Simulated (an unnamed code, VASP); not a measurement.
ScB2Sb3 in VASP and in the unnamed code

```xyz
6
Lattice="3.1388 1.8122 4.6560 -3.1388 1.8122 4.6560 0.0000 -3.6243 4.6560" Properties=species:S:1:pos:R:3 pbc="T T T"
Sc    0.0000    0.0000    0.0000
B     0.0000    0.0000    4.0855
B     0.0000    0.0000    9.8824
Sb   -1.5694    0.9061    2.3280
Sb    0.0000   -1.8122    2.3280
Sb    1.5694    0.9061    2.3280
```

Change from the starting cell: species swapped into the Ho2AlFe3 type (R-3m, No. 166).

Alike in both runs: functional PBE; k mesh 6 × 6 × 6; occupations gaussian, width 0.1 eV; no spin polarisation.

The unnamed code relaxed the structure, and its values are those at the end. VASP's run is a single point on that final structure, the one shown.

```csv
,VASP,unnamed code
version,VASP 6.6.1,unnamed code
potentials or method,"VASP PAW PBE potentials, release 64 (Sc_sv, B, Sb)","scalar-relativistic, plane waves, PAW"
plane-wave cutoff (eV),520,420
valence electrons in the cell,32,62
```

|  | VASP | unnamed code | unnamed code less VASP |
| --- | --- | --- | --- |
| gap on the k mesh at the Fermi level (eV) | none | none | - |
| pressure (GPa) | 0.1 | 0.0 | -0.06 |
| rms of the force components (eV/Å) | 0.008 | 0.000 | -0.0077 |

A gap of «none» marks a metal or a gap that the smearing closes. VASP's potentials hold 32 valence electrons a cell and the unnamed code's 62, so a difference there can come from the potentials and not from the codes.

Neither program's run includes spin-orbit coupling.

How long it took:

- unnamed code: 38 s of wall time on 1 thread of an Intel Xeon at 2.7 GHz, started by `dft run input.yaml --threads 1 --pin off --max-ram 2560MiB --backend cpu --events-out ev --progress --plain --runs-dir out`.

Each time is that of a single run on a shared host, so it is rough. The unnamed code's time covers its whole relaxation, of 4 steps. The unnamed code was a development build.
